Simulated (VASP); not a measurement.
# Li (Fm-3m) in VASP: a series of runs

Runs on Li. Level: LDA. Tasks: single point, relaxation of cell and atoms.

Program: VASP 6.6.1. These are calculated values, not measurements. Logs are shortened: lines on timing, memory, paths and dates and some standing lists are left out, and cuts for length are marked.

## (1) The cell of the first run

Symmetry: Fm-3m, No. 225, cubic system. Conventional cell: a = 4.227 Å, b = 4.227 Å, c = 4.227 Å, α = 90.00°, β = 90.00°, γ = 90.00°. Li (site symmetry m-3m) has 12 Li at 2.99 Å within 3.9 Å.

This isn't the form of Li at room conditions, which is bcc.

## (2) Single point, LDA

File INCAR:

```
ALGO     = Fast           # electronic algorithm
EDIFF    = 1E-7           # SCF threshold, eV
ENCUT    = 520            # plane-wave cutoff, eV
ISIF     = 2              # what is computed and relaxed
ISMEAR   = 0              # smearing method
LASPH    = T              # aspherical terms in the spheres
LCHARG   = T              # write CHGCAR
LELF     = T              # ELF
LREAL    = F              # projectors in reciprocal space
LVHAR    = T            
LWAVE    = F              # write WAVECAR
NBANDS   = 8              # bands
NELM     = 60             # most SCF steps
PREC     = Accurate       # precision mode
SIGMA    = 0.1            # smearing width, eV
```

File KPOINTS:

```
k-points
0
Gamma
  16 16 16
```

File POSCAR:

```
Li
1.0
    0.0000000000      2.1134881996      2.1134881996
    2.1134881996      0.0000000000      2.1134881996
    2.1134881996      2.1134881996      0.0000000000
Li
1
Direct
    0.0000000000      0.0000000000      0.0000000000
```

Potentials or basis: VASP PAW LDA potentials, release 64 (Li_sv).

On the command line:

```console
$ cat potpaw_LDA.64/Li_sv/POTCAR > POTCAR
$ mpirun -np 1 vasp_std > vasp.out
```

OUTCAR:

```text
EDIFF = 1E-7
   ENCUT = 520
   ISIF = 2
   ISMEAR = 0
   LASPH = T
   LREAL = F
   NELM = 60
   PREC = Accurate

 ion  position               nearest neighbor table
   1  0.000  0.000  0.000-

  LATTYP: Found a face centered cubic cell.
 ALAT       =     4.2269763992

  Lattice vectors:

 A1 = (   0.0000000000,   2.1134881996,   2.1134881996)
 A2 = (   2.1134881996,   0.0000000000,   2.1134881996)
 A3 = (   2.1134881996,   2.1134881996,   0.0000000000)

Analysis of symmetry for initial positions (statically):
=====================================================================
 Subroutine PRICEL returns:
 Original cell was already a primitive cell.

 Routine SETGRP: Setting up the symmetry group for a
 face centered cubic supercell.

 Subroutine GETGRP returns: Found 48 space group operations
 (whereof 48 operations were pure point group operations)
 out of a pool of 48 trial point group operations.

The static configuration has the point symmetry O_h .

Analysis of symmetry for dynamics (positions and initial velocities):
=====================================================================
 Subroutine PRICEL returns:
 Original cell was already a primitive cell.

 Routine SETGRP: Setting up the symmetry group for a
 face centered cubic supercell.

 Subroutine GETGRP returns: Found 48 space group operations
 (whereof 48 operations were pure point group operations)
 out of a pool of 48 trial point group operations.

The dynamic configuration has the point symmetry O_h .

 Subroutine INISYM returns: Found 48 space group operations
 (whereof 48 operations are pure point group operations),
 and found     1 'primitive' translations

----------------------------------------------------------------------------------------

                                     Primitive cell

  volume of cell :      18.8812

  direct lattice vectors                    reciprocal lattice vectors
     0.000000000  2.113488200  2.113488200    -0.236575724  0.236575724  0.236575724
     2.113488200  0.000000000  2.113488200     0.236575724 -0.236575724  0.236575724
     2.113488200  2.113488200  0.000000000     0.236575724  0.236575724 -0.236575724

  length of vectors
     2.988923676  2.988923676  2.988923676     0.409761173  0.409761173  0.409761173

[... 77 lines left out ...]
   NELM   =     60;   NELMIN=  2; NELMDL= -5     # of ELM steps
   EDIFF  = 0.1E-06   stopping-criterion for ELM
   LREAL  =      F    real-space projection
   EDIFFG = 0.1E-05   stopping-criterion for IOM
   NSW    =      0    number of steps for IOM
   IBRION =     -1    ionic relax: 0-MD 1-quasi-New 2-CG
   NFREE  =      0    steps in history (QN), initial steepest desc. (CG)
   ISIF   =      2    stress and relaxation
   ISYM   =      2    0-nonsym 1-usesym 2-fastsym
   POTIM  = 0.5000    time-step for ionic-motion
   TEBEG  =    0.0;   TEEND  =   0.0 temperature during run
   PSTRESS=    0.0 pullay stress
   NELECT =       3.0000    total number of electrons
   NUPDOWN=      -1.0000    fix difference up-down
   EMIN   =  10.00;   EMAX   =-10.00  energy-range for DOS
   EFERMI =   0.00;   METHOD = LEGACY
   ISMEAR =     0;   SIGMA  =   0.10  broadening in eV -4-tet -1-fermi 0-gaus
   EFERMI_NEDOS =   21; number of points for ismear=-14 and -15
   IALGO  =     68    algorithm
   IMIX   =      4    mixing-type and parameters
     AMIX     =   0.40;   BMIX     =  1.00
     AMIX_MAG =   1.60;   BMIX_MAG =  1.00
  volume/ion in A,a.u.               =      18.88       127.42
  Fermi-wavevector in a.u.,A,eV,Ry     =   0.886691  1.675602 10.697175  0.786220
  Thomas-Fermi vector in A             =   2.007890
   LORBIT       =      0    0 simple, 1 ext, 2 COOP (PROOUT), +10 PAW based schemes
   GGA     = CA    functional components
   LHFCALC =     F    Hartree Fock is set to
   AEXX    =    0.0000 exact exchange contribution
   IVDW    =     0    specifies the selected vdW correction
   LEPSILON=     F    determine dielectric tensor
   LRPA    =     F    only Hartree local field effects (RPA)
 non-spin polarized calculation
 RMM-DIIS sequential band-by-band and
 Gauss-broadening in eV      SIGMA  =   0.10
  energy-cutoff  :      520.00
  volume of cell :       18.88
 maximum number of plane-waves:       531
 NGX is ok and might be reduce to    24

 number of electron       2.9999997 magnetization

 Free energy of the ion-electron system (eV)
  ---------------------------------------------------
  ext. energy  EPLUGINS =         0.00000000
  ---------------------------------------------------
  free energy    TOTEN  =        -2.04963545 eV

  energy without entropy =       -2.04740960  energy(sigma->0) =       -2.04852252

 E-fermi :   0.7870     XC(G=0):  -7.3255

 val. band max:        0.7859829618   @ k =   0.5000   0.0625   0.0000
 cond. band min:       0.8323675699   @ k =   0.4375   0.3125   0.0000
 fundamental gap:      0.0463846081
 Fermi energy:         0.7869601680

 k-point     1 :       0.0000    0.0000    0.0000
  band No.  band energies     occupation
      1     -44.7085      2.00000
      2      -2.7740      2.00000
      3      15.6443      0.00000
      4      15.6443      0.00000
      5      15.6443      0.00000
      6      19.8931      0.00000
      7      19.8931      0.00000
      8      19.8931      0.00000
[... 243 lines left out ...]
 k-point    24 :      -0.0625    0.0625    0.0000
  band No.  band energies     occupation
      1     -44.7058      2.00000
      2      -2.5868      2.00000
      3      14.2019      0.00000
      4      14.4514      0.00000
      5      15.7121      0.00000
      6      18.8369      0.00000
      7      20.1553      0.00000
      8      21.3260      0.00000

 [... further k-points ...]

------------------------ aborting loop because EDIFF is reached ----------------------------------------

  FORCE on cell =-STRESS in cart. coord.  units (eV):
  Direction    XX          YY          ZZ          XY          YZ          ZX
  --------------------------------------------------------------------------------------
  -------------------------------------------------------------------------------------
  Total       -0.0072298     -0.0072298     -0.0072298      0.0000000      0.0000000      0.0000000
  in kB       -0.6134871     -0.6134871     -0.6134871      0.0000000      0.0000000      0.0000000
  external PRESSURE =      -0.6134871 kB  Pullay stress =       0.0000000 kB

 VOLUME and BASIS-vectors are now :
 -----------------------------------------------------------------------------
  energy-cutoff  :      520.00
  volume of cell :       18.88
      direct lattice vectors                 reciprocal lattice vectors
     0.000000000  2.113488200  2.113488200    -0.236575724  0.236575724  0.236575724
     2.113488200  0.000000000  2.113488200     0.236575724 -0.236575724  0.236575724
     2.113488200  2.113488200  0.000000000     0.236575724  0.236575724 -0.236575724

 POSITION                                       TOTAL-FORCE (eV/Angst)
 -----------------------------------------------------------------------------------
      0.00000      0.00000      0.00000         0.000000      0.000000      0.000000
 -----------------------------------------------------------------------------------
    total drift:                               -0.000000      0.000000      0.000000

  FREE ENERGIE OF THE ION-ELECTRON SYSTEM (eV)
  ---------------------------------------------------
  free  energy   TOTEN  =        -2.0496354459 eV

  energy  without entropy=       -2.0474096019  energy(sigma->0) =       -2.04852252
```

Run time: 18 s. Hardware: 1 thread of Intel Xeon Platinum 8259CL at 2.50GHz (Skylake/Cascade Lake), shared host; peak memory 0.13 GiB.

Results:

```yaml
Free_energy: -2.0496 eV
Band_gap_on_the_k_mesh: zero (an odd number of electrons rules out a gap without spin polarisation)
```

Levels at points of the mesh, in eV from the Fermi level:
```
           k point  band 1  band 2  band 3  band 4  band 5
(0.00, 0.00, 0.00)  -45.50   -3.56   14.86   14.86   14.86
(0.50, 0.00, 0.00)  -45.47   -0.04    3.23   13.07   13.07
(0.50, 0.50, 0.00)  -45.46    1.56    5.05    8.74    8.74
```

Caveat: the cutoff is under 1.25 times the usual one of these potentials, so pressure, stress and relaxed cells hold a basis-set (Pulay) error.

## (3) Relaxation of cell and atoms, LDA

This run uses another cell than the first one, of 20.15 Å³/atom.

File INCAR:

```
  ALGO = Fast
  EDIFF = 1E-6
  EDIFFG = -0.005
  ENCUT = 600
  IBRION = 2
  ISIF = 3
  ISMEAR = 0
  LASPH = True
  LCHARG = False
  LREAL = False
  LWAVE = False
  NELM = 60
  NSW = 70
  PREC = Accurate
  SIGMA = 0.1
```

KPOINTS is that of step 2.

File POSCAR:

```
Li
1.0
    0.0000000000      2.1598522090      2.1598522090
    2.1598522090      0.0000000000      2.1598522090
    2.1598522090      2.1598522090      0.0000000000
Li
1
Direct
    0.0000000000      0.0000000000      0.0000000000
```

Potentials or basis: VASP PAW LDA potentials, release 64 (Li_sv).

On the command line:

```console
$ cat potpaw_LDA.64/Li_sv/POTCAR > POTCAR
$ mpirun -np 1 vasp_std > vasp.out
```

It took 33 s on 1 thread of Intel Xeon Platinum 8259CL at 2.50GHz (Skylake/Cascade Lake), shared host; peak memory 0.13 GiB.

The run converged. Its results:

```
Free energy                           : -2.0509 eV
Relaxed volume                        : 18.71 Å³/atom
Relaxed cell                          : a = 2.980 Å, b = 2.980 Å, c = 2.980 Å, α = 60.00°, β = 60.00°, γ = 60.00°
Space group after relaxing (to 0.1 Å) : Fm-3m (No. 225)
Energy gained by relaxing             : 4.7 meV/atom
Ionic steps                           : 5
Pressure after relaxing               : 0.0 GPa
Band gap on the k mesh                : zero (an odd number of electrons rules out a gap without spin polarisation)
```

Step by step:
```tsv
step	energy change (eV)	largest force (eV/Å)	pressure (GPa)	volume (Å³)
1	0.0000	0.0000	-0.95	20.15
2	-0.0019	0.0000	-0.77	19.80
3	-0.0041	0.0000	-0.39	19.20
4	-0.0036	0.0000	0.56	18.04
5	-0.0047	0.0000	-0.01	18.71
```

Final structure:
```
CELL_PARAMETERS angstrom
0.00000 2.10696 2.10696
2.10696 0.00000 2.10696
2.10696 2.10696 0.00000
ATOMIC_POSITIONS crystal
Li 0.00000 0.00000 0.00000
```

Levels at points of the mesh, in eV from the Fermi level:
| k point | band 1 | band 2 | band 3 | band 4 | band 5 |
| --- | --- | --- | --- | --- | --- |
| (0.00, 0.00, 0.00) | -45.47 | -3.57 | 14.96 | 14.96 | 14.96 |
| (0.50, 0.00, 0.00) | -45.44 | -0.04 | 3.26 | 13.16 | 13.16 |
| (0.50, 0.50, 0.00) | -45.44 | 1.57 | 5.08 | 8.79 | 8.79 |

Caveat: the cutoff is under 1.25 times the usual one of these potentials, so pressure, stress and relaxed cells hold a basis-set (Pulay) error. Zero-point motion and thermal expansion aren't in these numbers.

The gap in the log of VASP goes by the Fermi energy; the results here count the filled bands.